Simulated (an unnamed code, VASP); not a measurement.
**One calculation of K3RuW, two programs**

```
CELL_PARAMETERS angstrom
5.66985 0.00000 0.00000
0.00000 5.66985 0.00000
0.00000 0.00000 5.66985
ATOMIC_POSITIONS crystal
K 0.00000 0.50000 0.50000
K 0.50000 0.00000 0.50000
K 0.50000 0.50000 0.00000
Ru 0.50000 0.50000 0.50000
W 0.00000 0.00000 0.00000
```

Change from the starting cell: species swapped into the CeBPd3 type (Pm-3m, No. 221).

Alike in both runs: functional PBE; k mesh 3 × 3 × 3; occupations gaussian, width 0.2 eV; no spin polarisation.

The unnamed code relaxed the structure, and its values are those at the end. VASP's run is a single point on that final structure, the one shown.

```csv
,VASP,unnamed code
version,VASP 6.6.1,unnamed code
potentials or method,"VASP PAW PBE potentials, release 64 (K_sv, Ru_pv, W_sv)","scalar-relativistic, plane waves, PAW"
plane-wave cutoff (eV),500,420
valence electrons in the cell,55,57
```

|  | VASP | unnamed code | unnamed code less VASP |
| --- | --- | --- | --- |
| gap on the k mesh at the Fermi level (eV) | none | none | - |
| pressure (GPa) | 0.9 | 0.8 | -0.07 |

A gap of «none» marks a metal or a gap that the smearing closes. VASP's potentials hold 55 valence electrons a cell and the unnamed code's 57, so a difference there can come from the potentials and not from the codes.

The k mesh is coarse, so the values compare programs but aren't converged. Spin-orbit coupling is off throughout.

Cost of the runs:

|  | unnamed code | VASP |
| --- | --- | --- |
| wall time | 5.5 s | not given |
| run on | 1 thread | 1 core |
| processor | Intel Xeon 6975P-C (Granite Rapids) | Intel Xeon 6975P-C (Granite Rapids) |
| launch command | `dft run input.yaml --threads 1 --pin off --max-ram 2560MiB --backend cpu --events-out ev --progress --plain --runs-dir out` | `mpirun -np 1 vasp_std > vasp.out` |

Each run was timed once on a host shared with other jobs, which can slow it. The unnamed code's time covers its whole relaxation, of 5 steps. The unnamed code was a development build.
